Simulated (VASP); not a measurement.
Na5RuSO2:

```
Na S Ru O
1.0
     4.59828    0.00000    0.00000
     0.00000    4.59828    0.00000
     0.00000    0.00000    8.05652
Na S Ru O
5 1 1 2
Cartesian
  0.0000 0.0000 4.0283
  0.0000 2.2991 2.0609
  2.2991 0.0000 2.0609
  0.0000 2.2991 5.9957
  2.2991 0.0000 5.9957
  2.2991 2.2991 4.0283
  0.0000 0.0000 0.0000
  0.0000 0.0000 1.7620
  0.0000 0.0000 6.2946
```

| Quantity | Value |
| --- | --- |
| Program | VASP 6.6.1 |
| Task | relaxation of cell and atoms |
| Functional | PBE |
| Potentials or basis | VASP PAW PBE potentials, release 64 (Na_pv, S, Ru_pv, O) |
| Cutoff | 600 eV |
| k mesh | 7 × 7 × 4 |
| Occupations | gaussian, width 0.0571 eV |
| Spin | no spin polarisation |

At the start: pressure 4.8 GPa; volume 18.93 Å³/atom.

**Question.** Where does the relaxation end?

**Answer.** Over 16 steps the energy falls by 39.2 meV/atom and the volume is 20.19 Å³/atom (+6.7 %); space group P4/mmm (No. 123, to 0.1 Å) before and after.

Step by step:
```tsv
step	energy change (eV)	largest force (eV/Å)	pressure (GPa)	volume (Å³)
1	0.0000	3.2201	4.78	170.35
2	0.3676	3.0335	-3.58	184.52
3	-0.2763	0.2310	0.49	175.25
4	-0.2775	0.2203	0.70	174.98
5	-0.2775	0.2227	0.75	174.89
6	-0.3043	0.2020	0.40	177.13
7	-0.3358	0.1497	-0.36	183.03
8	-0.3361	0.1442	-0.42	183.63
9	-0.3446	0.1048	-0.13	182.49
10	-0.3467	0.1163	0.38	180.89
11	-0.3473	0.1069	0.24	181.38
12	-0.3479	0.3432	-0.15	181.46
13	-0.3494	0.1422	0.02	181.42
14	-0.3515	0.0920	0.02	181.51
15	-0.3527	0.0489	0.04	181.77
16	-0.3531	0.0043	0.01	181.69
```

Final structure:
```
Na S Ru O
1.0
     4.72566    0.00000    0.00000
     0.00000    4.72566    0.00000
     0.00000    0.00000    8.13596
Na S Ru O
5 1 1 2
Direct
  0.00000 0.00000 0.50000
  0.00000 0.50000 0.24443
  0.50000 0.00000 0.24443
  0.00000 0.50000 0.75557
  0.50000 0.00000 0.75557
  0.50000 0.50000 0.50000
  0.00000 0.00000 0.00000
  0.00000 0.00000 0.22620
  0.00000 0.00000 0.77380
```

The PBE cell relaxation behind this (9 atoms in its input) took 48 min of wall time on one MPI rank of AMD EPYC (Zen 3). The command was `mpirun -np 1 vasp_std > vasp.out`. The host was shared with other jobs, which can slow a run.
